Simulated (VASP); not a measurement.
Pt: single point with LDA

Crystal: Pt.

```
Pt
1.0
     2.70829    0.00000    0.00000
    -1.35415    2.34545    0.00000
     0.00000    0.00000    4.67651
Pt
2
Cartesian
  1.3541 0.7818 3.5074
  0.0000 1.5636 1.1691
```

This isn't the form of Pt at room conditions, which is fcc.

```yaml
Program: VASP 6.6.1
Task: single point
Functional: LDA
Potentials_or_basis: VASP PAW LDA potentials, release 64 (Pt_sv_GW)
Cutoff: 570 eV
k_mesh: 21 × 21 × 10
Occupations: gaussian, width 0.15 eV
Spin: collinear spin
Starting_moments: "[0.1, 0.1] μB"
Fixed_moment: 0.2 μB
Dipole_correction: no
Further_INCAR_settings: ALGO = Normal; EDIFF = 1e-06; NBANDS = 29
```

```yaml
Pressure: -0.2 GPa
Net_moment: 0.20 μB per cell
Site_moments: Pt +0.11 μB
```

Stress tensor (GPa, compression positive):
```
 0.20  0.00  0.00
 0.00  0.20  0.00
 0.00  0.00 -1.06
```

It took 2.6 min on 1 thread of Intel(R) Xeon(R) 6975P-C (Granite Rapids) (shared host), peak memory 0.45 GiB.

Caveat: the total moment is fixed, so each spin has its own Fermi level and the state may be an excited one.
